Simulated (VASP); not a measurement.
# C18Se in VASP: notebook

Runs on C18Se. Level: PBE. Tasks: single point.

Everything below comes from runs of VASP 6.6.1. Logs are shortened: lines on timing, memory, paths and dates and some standing lists are left out, and cuts for length are marked.

## Step 1: The cell of the first run

The cell holds a slab with vacuum, 19 atoms: a = 7.398 Å, b = 7.398 Å, c = 13.000 Å, α = 90.00°, β = 90.00°, γ = 120.00°.

## Step 2: Single point, PBE

INCAR

```
SYSTEM = C18Se
  PREC = Accurate
  ENCUT = 520
  EDIFF = 1E-7
  ISMEAR = -1
  SIGMA = 0.05
  LREAL = Auto
  LASPH = .True.
  NELM = 60
  ALGO = Normal
  ISIF = 2
  LWAVE = .False.
  LCHARG = .False.
  GGA = PE
  NBANDS = 54
```

KPOINTS

```
Automatic mesh
0
Gamma
  2 2 1
  0 0 0
```

POSCAR

```
C18Se
1.0
    7.3980000272     -0.0000000157      0.0000000000
   -3.6990000272      6.4068559843      0.0000000000
    0.0000000000      0.0000000000     13.0000000000
C Se
18 1
Direct
   -0.0075729417     -0.0037864709      0.0697974505
    0.2147458404      0.1073729202      0.0711259924
   -0.0066997724      0.3299182114      0.0726942872
    0.2149746426      0.4411305787      0.0716920042
   -0.0066997724      0.6633820162      0.0726942872
    0.2149746426      0.7738440639      0.0716920042
    0.3252272358     -0.0044868212      0.0729841549
    0.5462125291      0.1038724743      0.0798540033
    0.3252272358      0.3297140570      0.0729841549
    0.5462125291      0.4423400547      0.0798540033
    0.3258471813      0.6629235907      0.0729275658
    0.5477052836      0.7738526418      0.0722330235
    0.6590092329     -0.0045344380      0.0734321409
    0.8812563262      0.1073587149      0.0714672453
    0.6594655299      0.3297327649      0.0919964343
    0.8850353832      0.4425176916      0.0787114623
    0.6590092329      0.6635436709      0.0734321409
    0.8812563262      0.7738976113      0.0714672453
    0.6533318351      0.3266659176      0.2558835298
```

Potentials or basis: VASP PAW PBE potentials, release 64 (C, Se).

Command:

```bash
$ cat potpaw_PBE.64/C/POTCAR potpaw_PBE.64/Se/POTCAR > POTCAR
$ mpirun -np 1 vasp_std > vasp.out
```

OUTCAR:

```text
SYSTEM = C18Se
   PREC = Accurate
   ENCUT = 520
   EDIFF = 1E-7
   ISMEAR = -1
   LREAL = Auto
   LASPH = .True.
   NELM = 60
   ISIF = 2
   GGA = PE

 ion  position               nearest neighbor table
   1  0.992  0.996  0.070-   2 1.42  18 1.42  14 1.42
   2  0.215  0.107  0.071-   1 1.42   9 1.42   7 1.42
   3  0.993  0.330  0.073-  16 1.42   4 1.42  14 1.43
   4  0.215  0.441  0.072-   3 1.42   9 1.42  11 1.42
   5  0.993  0.663  0.073-  16 1.42   6 1.42  18 1.43
   6  0.215  0.774  0.072-   5 1.42   7 1.42  11 1.42
   7  0.325  0.996  0.073-   8 1.42   6 1.42   2 1.42
   8  0.546  0.104  0.080-   7 1.42  13 1.42  15 1.46
   9  0.325  0.330  0.073-  10 1.42   4 1.42   2 1.42
  10  0.546  0.442  0.080-   9 1.42  17 1.42  15 1.46
  11  0.326  0.663  0.073-   6 1.42   4 1.42  12 1.42
  12  0.548  0.774  0.072-  13 1.42  17 1.42  11 1.42
  13  0.659  0.995  0.073-   8 1.42  12 1.42  14 1.42
  14  0.881  0.107  0.071-  13 1.42   1 1.42   3 1.43
  15  0.659  0.330  0.092-  16 1.46   8 1.46  10 1.46  19 2.13
  16  0.885  0.443  0.079-   5 1.42   3 1.42  15 1.46
  17  0.659  0.664  0.073-  10 1.42  12 1.42  18 1.42
  18  0.881  0.774  0.071-  17 1.42   1 1.42   5 1.43
  19  0.653  0.327  0.256-  15 2.13

  LATTYP: Found a hexagonal cell.
 ALAT       =     7.3980000272
 C/A-ratio  =     1.7572316778

  Lattice vectors:

 A1 = (   7.3980000272,  -0.0000000157,   0.0000000000)
 A2 = (  -3.6990000272,   6.4068559843,   0.0000000000)
 A3 = (   0.0000000000,   0.0000000000,  13.0000000000)

Analysis of symmetry for initial positions (statically):
=====================================================================
 Subroutine PRICEL returns:
 Original cell was already a primitive cell.

 Routine SETGRP: Setting up the symmetry group for a
 hexagonal supercell.

 Subroutine GETGRP returns: Found  2 space group operations
 (whereof  2 operations were pure point group operations)
 out of a pool of 24 trial point group operations.

The static configuration has the point symmetry C_1h.

Analysis of symmetry for dynamics (positions and initial velocities):
=====================================================================
 Subroutine PRICEL returns:
 Original cell was already a primitive cell.

 Routine SETGRP: Setting up the symmetry group for a
 hexagonal supercell.

 Subroutine GETGRP returns: Found  2 space group operations
 (whereof  2 operations were pure point group operations)
 out of a pool of 24 trial point group operations.

The dynamic configuration has the point symmetry C_1h.

 Subroutine INISYM returns: Found  2 space group operations
 (whereof  2 operations are pure point group operations),
 and found     1 'primitive' translations

----------------------------------------------------------------------------------------

                                     Primitive cell

  volume of cell :     616.1730

  direct lattice vectors                    reciprocal lattice vectors
     7.398000027 -0.000000016  0.000000000     0.135171668  0.078041399  0.000000000
    -3.699000027  6.406855984  0.000000000     0.000000000  0.156082797  0.000000000
     0.000000000  0.000000000 13.000000000     0.000000000  0.000000000  0.076923077

  length of vectors
     7.398000027  7.398000054 13.000000000     0.156082797  0.156082797  0.076923077

  position of ions in fractional coordinates (direct lattice)
     0.992427058  0.996213529  0.069797450
     0.214745840  0.107372920  0.071125992
     0.993300228  0.329918211  0.072694287
     0.214974643  0.441130579  0.071692004
     0.993300228  0.663382016  0.072694287
     0.214974643  0.773844064  0.071692004
[... 11 lines left out ...]
     0.881256326  0.773897611  0.071467245
     0.653331835  0.326665918  0.255883530

  ion indices of the primitive-cell ions
   primitive index   ion index
                 1           1
                 2           2
                 3           3
                 4           4
                 5           5
                 6           6
[... 11 lines left out ...]
                18          18
                19          19

----------------------------------------------------------------------------------------

 KPOINTS: Automatic mesh

Automatic generation of k-mesh.
 Grid dimensions read from file:
 generate k-points for:    2    2    1

 Generating k-lattice:

  Cartesian coordinates                     Fractional coordinates (reciprocal lattice)
     0.067585834  0.039020699  0.000000000     0.500000000  0.000000000  0.000000000
     0.000000000  0.078041398  0.000000000     0.000000000  0.500000000  0.000000000
     0.000000000  0.000000000  0.076923077     0.000000000  0.000000000  1.000000000

  Length of vectors
     0.078041399  0.078041398  0.076923077

  Shift w.r.t. Gamma in fractional coordinates (k-lattice)
     0.000000000  0.000000000  0.000000000

 Subroutine IBZKPT returns following result:
 ===========================================

 Found      3 irreducible k-points:

 Following reciprocal coordinates:
            Coordinates               Weight
  0.000000  0.000000  0.000000      1.000000
  0.500000  0.000000  0.000000      1.000000
  0.000000  0.500000  0.000000      2.000000
   k-points           NKPTS =      3   k-points in BZ     NKDIM =      3   number of bands    NBANDS=     54
   number of dos      NEDOS =    301   number of ions     NIONS =     19
   total plane-waves  NPLWV = 307328
   dimension x,y,z NGX =    56 NGY =   56 NGZ =   98
   dimension x,y,z NGXF=   112 NGYF=  112 NGZF=  196
   ions per type =              18   1
   NGX,Y,Z   is equivalent  to a cutoff of  12.58, 12.58, 12.53 a.u.
   NGXF,Y,Z  is equivalent  to a cutoff of  25.17, 25.17, 25.06 a.u.
 SYSTEM =  C18Se
   PREC   = accura    normal or accurate (medium, high low for compatibility)
   ISTART =      0    job   : 0-new  1-cont  2-samecut
   ICHARG =      2    charge: 1-file 2-atom 10-const
   ISPIN  =      1    spin polarized calculation?
   LNONCOLLINEAR =      F non collinear calculations
   LSORBIT =      F    spin-orbit coupling
   LASPH  =      T    aspherical Exc in radial PAW
   ENCUT  =  520.0 eV  38.22 Ry    6.18 a.u.  13.76 13.76 24.17*2*pi/ulx,y,z
   NELM   =     60;   NELMIN=  2; NELMDL= -5     # of ELM steps
   EDIFF  = 0.1E-06   stopping-criterion for ELM
   LREAL  =      T    real-space projection
   EDIFFG = 0.1E-05   stopping-criterion for IOM
   NSW    =      0    number of steps for IOM
   IBRION =     -1    ionic relax: 0-MD 1-quasi-New 2-CG
   NFREE  =      0    steps in history (QN), initial steepest desc. (CG)
   ISIF   =      2    stress and relaxation
   ISYM   =      2    0-nonsym 1-usesym 2-fastsym
   POTIM  = 0.5000    time-step for ionic-motion
   TEBEG  =    0.0;   TEEND  =   0.0 temperature during run
   PSTRESS=    0.0 pullay stress
   NELECT =      78.0000    total number of electrons
   NUPDOWN=      -1.0000    fix difference up-down
   EMIN   =  10.00;   EMAX   =-10.00  energy-range for DOS
   EFERMI =   0.00;   METHOD = LEGACY
   ISMEAR =    -1;   SIGMA  =   0.05  broadening in eV -4-tet -1-fermi 0-gaus
   EFERMI_NEDOS =   21; number of points for ismear=-14 and -15
   IALGO  =     38    algorithm
   IMIX   =      4    mixing-type and parameters
     AMIX     =   0.40;   BMIX     =  1.00
     AMIX_MAG =   1.60;   BMIX_MAG =  1.00
  volume/ion in A,a.u.               =      32.43       218.85
  Fermi-wavevector in a.u.,A,eV,Ry     =   0.822001  1.553356  9.193253  0.675685
  Thomas-Fermi vector in A             =   1.933259
   LORBIT       =      0    0 simple, 1 ext, 2 COOP (PROOUT), +10 PAW based schemes
   GGA     = PE    functional components
   LHFCALC =     F    Hartree Fock is set to
   AEXX    =    0.0000 exact exchange contribution
   IVDW    =     0    specifies the selected vdW correction
   LEPSILON=     F    determine dielectric tensor
   LRPA    =     F    only Hartree local field effects (RPA)
 non-spin polarized calculation
  energy-cutoff  :      520.00
  volume of cell :      616.17
 maximum number of plane-waves:     16651
 NGX is ok and might be reduce to    56

 number of electron      77.9999999 magnetization

 Free energy of the ion-electron system (eV)
  ---------------------------------------------------
  ext. energy  EPLUGINS =         0.00000000
  ---------------------------------------------------
  free energy    TOTEN  =      -166.74454760 eV

  energy without entropy =     -166.70406900  energy(sigma->0) =     -166.72430830

 E-fermi :  -1.9161     XC(G=0):  -3.8774

 val. band max:       -1.9639441028   @ k =   0.0000   0.0000   0.0000
 cond. band min:      -1.8138039452   @ k =   0.0000   0.0000   0.0000
 fundamental gap:      0.1501401577
 Fermi energy:        -1.9161058577

 k-point     1 :       0.0000    0.0000    0.0000
  band No.  band energies     occupation
      1     -21.6612      2.00000
      2     -19.3441      2.00000
      3     -19.0741      2.00000
      4     -19.0708      2.00000
      5     -18.9777      2.00000
      6     -18.9728      2.00000
[... 43 lines left out ...]
     50       2.8960      0.00000
     51       3.4156      0.00000

 k-point     2 :       0.5000    0.0000    0.0000
  band No.  band energies     occupation
      1     -21.0921      2.00000
      2     -20.9221      2.00000
      3     -19.7447      2.00000
      4     -19.6612      2.00000
      5     -17.3924      2.00000
      6     -17.2220      2.00000
[... 43 lines left out ...]
     50       3.8218      0.00000
     51       4.1631      0.00000

 k-point     3 :       0.0000    0.5000    0.0000
  band No.  band energies     occupation
      1     -21.0900      2.00000
      2     -20.9244      2.00000
      3     -19.7447      2.00000
      4     -19.6615      2.00000
      5     -17.3883      2.00000
      6     -17.2236      2.00000
[... 43 lines left out ...]
     50       3.8280      0.00000
     51       4.1571      0.00000
 [bands above 51 left out]

------------------------ aborting loop because EDIFF is reached ----------------------------------------

  FORCE on cell =-STRESS in cart. coord.  units (eV):
  Direction    XX          YY          ZZ          XY          YZ          ZX
  --------------------------------------------------------------------------------------
  -------------------------------------------------------------------------------------
  Total        2.4300289      2.4294519     -0.0982897      0.0004997      0.0123388      0.0213717
  in kB        6.3185784      6.3170782     -0.2555737      0.0012992      0.0320835      0.0555708
  external PRESSURE =       4.1266943 kB  Pullay stress =       0.0000000 kB

 VOLUME and BASIS-vectors are now :
 -----------------------------------------------------------------------------
  energy-cutoff  :      520.00
  volume of cell :      616.17
      direct lattice vectors                 reciprocal lattice vectors
     7.398000027 -0.000000016  0.000000000     0.135171668  0.078041399  0.000000000
    -3.699000027  6.406855984  0.000000000     0.000000000  0.156082797  0.000000000
     0.000000000  0.000000000 13.000000000     0.000000000  0.000000000  0.076923077

 POSITION                                       TOTAL-FORCE (eV/Angst)
 -----------------------------------------------------------------------------------
      3.65698      6.38260      0.90737        -0.008587     -0.004957     -0.008153
      1.19152      0.68792      0.92464         0.003823      0.002207      0.008633
      6.12807      2.11374      0.94503        -0.013034      0.009811      0.000361
     -0.04136      2.82626      0.93200        -0.013790      0.003109     -0.004297
      4.89459      4.25019      0.94503         0.001980     -0.016193      0.000361
     -1.27207      4.95791      0.93200        -0.004202     -0.013497     -0.004297
[... 11 lines left out ...]
      3.65689      4.95825      0.92907        -0.006214     -0.001024     -0.000050
      3.62501      2.09290      3.32649         0.002248      0.001298      0.010158
 -----------------------------------------------------------------------------------
    total drift:                                0.012353      0.007133      0.012542

  FREE ENERGIE OF THE ION-ELECTRON SYSTEM (eV)
  ---------------------------------------------------
  free  energy   TOTEN  =      -166.7445475950 eV

  energy  without entropy=     -166.7040689957  energy(sigma->0) =     -166.72430830
```

Wall time 6.4 min (1 thread of Intel Xeon Platinum 8375C at 2.90GHz (Ice Lake), shared host); peak memory 0.61 GiB.

Results:

```
Free energy            : -166.7445 eV
Largest force          : 0.016 eV/Å
Band gap on the k mesh : 0.15 eV
```

Forces on the atoms (eV/Å):
```
C   -0.009 -0.005 -0.008
C    0.004  0.002  0.009
C   -0.013  0.010  0.000
C   -0.014  0.003 -0.004
C    0.002 -0.016  0.000
C   -0.004 -0.013 -0.004
C   -0.001  0.007  0.002
C    0.006  0.012 -0.003
C    0.006 -0.005  0.002
C    0.013  0.000 -0.003
C   -0.012 -0.007  0.002
C    0.007  0.004 -0.005
C    0.004  0.005 -0.001
C   -0.004 -0.005  0.000
C    0.001  0.001  0.000
C    0.011  0.007  0.006
C    0.006  0.001 -0.001
C   -0.006 -0.001  0.000
Se   0.002  0.001  0.010
```

Levels at points of the mesh, in eV from the valence-band top:
```
           k point  band 37  band 38  band 39  band 40  band 41  band 42
(0.00, 0.00, 0.00)    -0.86    -0.83     0.00     0.15     0.18     1.55
(0.50, 0.00, 0.00)    -2.47    -0.60    -0.55     0.23     1.88     2.41
(0.00, 0.50, 0.00)    -2.48    -0.57    -0.56     0.21     1.89     2.41
```

Caveat: the k points lie up to 0.49 Å⁻¹ apart; there is no dipole correction, which matters where the two faces differ.

(Continued in part 2 of 2.)
